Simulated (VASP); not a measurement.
Crystal: FeCo4.

```
Fe Co
1.0
    -2.75986    2.75986    1.74549
     2.75986   -2.75986    1.74549
     2.75986    2.75986   -1.74549
Fe Co
1 4
Direct
  0.00000 0.00000 0.00000
  0.80000 0.40000 0.20000
  0.20000 0.60000 0.80000
  0.60000 0.80000 0.40000
  0.40000 0.20000 0.60000
```

* Program: VASP 6.6.1
* Task: relaxation of cell and atoms
* Functional: PBE
* Potentials or basis: VASP PAW PBE potentials, release 64 (Fe, Co)
* Cutoff: 600 eV
* k mesh: 6 × 6 × 6
* Occupations: gaussian, width 0.1 eV
* Spin: collinear spin, ferromagnetic start
* Starting moments: [4.0, 3.0, 3.0, 3.0, 3.0] μB

At the start: pressure 8.7 GPa; volume 10.64 Å³/atom.

Question: Where does the relaxation end?

Answer: Over 6 steps the energy falls by 13.3 meV/atom and the volume is 11.05 Å³/atom (+3.9 %); space group I4/m (No. 87, to 0.1 Å) before and after; moment 9.12 μB per cell.

Step by step:
```csv
step,energy change (eV),largest force (eV/Å),pressure (GPa),volume (Å³)
1,0.0000,0.2679,8.68,53.18
2,-0.0032,0.1137,-7.66,57.74
3,-0.0609,0.1781,-0.38,55.41
4,-0.0609,0.1796,-0.23,55.36
5,-0.0653,0.0875,-0.02,55.31
6,-0.0666,0.0358,0.20,55.27
```

Final structure:
```cif
data_structure
_symmetry_space_group_name_H-M 'P 1'
_symmetry_Int_Tables_number 1
_cell_length_a 4.3283
_cell_length_b 4.3283
_cell_length_c 4.3283
_cell_angle_alpha 99.648
_cell_angle_beta 99.648
_cell_angle_gamma 131.668
_cell_volume 55.27
loop_
_atom_site_label
_atom_site_type_symbol
_atom_site_fract_x
_atom_site_fract_y
_atom_site_fract_z
_atom_site_occupancy
Fe1 Fe 0.00000 0.00000 0.00000 1
Co1 Co 0.80287 0.40250 0.20538 1
Co2 Co 0.19713 0.59750 0.79462 1
Co3 Co 0.59750 0.80287 0.40037 1
Co4 Co 0.40250 0.19713 0.59963 1
```

Timing: the PBE cell relaxation behind this (5 atoms in its input) took 28 min of wall time on one MPI rank of virtual AMD Turin. The command was `mpirun -np 1 vasp_std > vasp.out`. The host was shared, so the time is rough.
